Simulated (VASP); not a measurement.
Runs of VASP 6.6.1 on HfO2. The structure is that of space group Fm-3m (No. 225), or close to it. The cells are those of the table. 

```csv
task,cell,gap on the mesh (eV),pressure (GPa)
single point,"a = 3.609 Å, angles 60.0°, 3 atoms",3.75,-4.8
relaxation of cell and atoms,"relaxed to 20 GPa from a = 3.605 Å, angles 60.0°, 3 atoms",3.99,20.0
single point,"a = 3.521 Å, angles 60.0°, 3 atoms",3.95,(b)
relaxation of cell and atoms,"relaxed to -1 GPa from a = 3.605 Å, angles 60.0°, 3 atoms",(a),-1.0
```

Alike in all rows: level PBE; potentials or basis VASP PAW PBE potentials, release 64 (Hf_pv, O); no spin polarisation; k mesh 8 × 8 × 8; cutoff (eV) 600; smearing gaussian 0.01 eV.

**Question.** Estimate the missing entries.

**Answer.** (a) 3.79; (b) 15.4.

Caveats: spin-orbit coupling is left out, which moves the levels of the heavy elements; the cell is relaxed towards a set pressure, so the run minimises the enthalpy, not the energy (at least some runs); the cell stands under tension (at least some runs); the cell stands under pressure (at least some runs).

A k mesh can miss the band edges, and the runs leave out spin-orbit coupling on Hf.

Wall-clock times with 3 atoms in the input: PBE single point (2 runs), 15 to 30 s each; PBE cell relaxation (2 runs), 65 to 78 s each. They ran on one MPI rank of AMD EPYC 7R13 (Zen 3) or Intel Xeon Platinum 8375C (Ice Lake). Launch command: `mpirun -np 1 vasp_std > vasp.out`. Each time covers all that its run computed. The hosts were shared with other jobs.
